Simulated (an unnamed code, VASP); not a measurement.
CuF in VASP and in the unnamed code

POSCAR

```
CuF
1.0
    2.8167174026      0.0000000000      0.0000000000
   -1.4083587013      2.4393488259      0.0000000000
    0.0000000000      0.0000000000      6.5275442389
Cu F
2 2
Direct
    0.0000000000      0.0000000000      0.0000000000
    0.0000000000      0.0000000000      0.5000000000
    0.3333333333      0.6666666667      0.2500000000
    0.6666666667      0.3333333333      0.7500000000
```

Contents of INCAR.step1:

```
ALGO     = Normal         # electronic algorithm
EDIFF    = 1E-5           # SCF threshold, eV
ENCUT    = 900            # plane-wave cutoff, eV
GGA      = PE             # functional
GGA_COMPAT= F            
ISMEAR   = -1             # smearing method
LASPH    = T              # aspherical terms in the spheres
LCHARG   = F              # write CHGCAR
LREAL    = F              # projectors in reciprocal space
LWAVE    = T              # write WAVECAR
NBANDS   = 34             # bands
NELM     = 120            # most SCF steps
PREC     = Accurate       # precision mode
SIGMA    = 0.02           # smearing width, eV
```

The input INCAR.step2:

```
ALGO     = Normal         # electronic algorithm
EDIFF    = 1E-6           # SCF threshold, eV
ENCUT    = 900            # plane-wave cutoff, eV
GGA_COMPAT= F            
ISIF     = 2              # what is computed and relaxed
ISMEAR   = -1             # smearing method
ISTART   = 1            
LASPH    = T              # aspherical terms in the spheres
LCHARG   = F              # write CHGCAR
LMIXTAU  = T            
LREAL    = F              # projectors in reciprocal space
LWAVE    = F              # write WAVECAR
METAGGA  = R2SCAN         # meta-GGA
NBANDS   = 34             # bands
NELM     = 120            # most SCF steps
PREC     = Accurate       # precision mode
SIGMA    = 0.02           # smearing width, eV
```

The input KPOINTS:

```
k-points
0
Gamma
  9 9 4
```

Input for the unnamed code:

```yaml
crystal:
  lattice:
    - [2.8167174026, 0.0, 0.0]
    - [-1.4083587013, 2.4393488259, 0.0]
    - [0.0, 0.0, 6.5275442389]
  atoms:
    - { symbol: Cu, position: [0.0, 0.0, 0.0] }
    - { symbol: Cu, position: [0.0, 0.0, 0.5] }
    - { symbol: F, position: [0.3333333333, 0.6666666667, 0.25] }
    - { symbol: F, position: [0.6666666667, 0.3333333333, 0.75] }
kpoints:
  mp_grid: { grid: [9, 9, 4] }
hamiltonian:
  xc: r2scan
scf:
  occupations: { method: fermi_dirac, width: 0.02 }
  n_extra_bands: 5
output:
  forces: true
  stress: true
  eigenvalues: true
```

Alike in both runs: task single point; functional r2SCAN; k mesh 9 × 9 × 4; occupations fermi-dirac, width 0.02 eV; no spin polarisation.

```csv
,VASP,unnamed code
version,VASP 6.6.1,unnamed code
potentials or method,"VASP PAW PBE potentials, release 64 (Cu_sv_GW, F)","plane waves, PAW"
plane-wave cutoff (eV),900,500
valence electrons in the cell,52,52
```

|  | VASP | unnamed code | unnamed code less VASP |
| --- | --- | --- | --- |
| pressure (GPa) | -6.1 | -5.8 | +0.35 |
| traceless stress, the component that is largest in VASP (GPa) | -2.29 | -2.32 | -0.028 |

VASP's potentials were made for PBE, not for r2SCAN.

How long it took:

|  | VASP | unnamed code |
| --- | --- | --- |
| wall time | not given | 3.3 s |
| run on | 1 core | 2 threads |
| processor | Intel Xeon Platinum 8259CL (Skylake/Cascade Lake) | Arm Neoverse V2 |
| launch command | `mpirun -np 1 vasp_std > vasp.out` | `dft run input.yaml --threads 2 --pin off --max-ram 2764MiB --backend cpu --events-out ev --progress --plain --runs-dir out` |

Each time is that of a single run on a host shared with other jobs, which can slow it. A time includes anything else that the run computed. The unnamed code was a development build. These times show the scale of the cost.
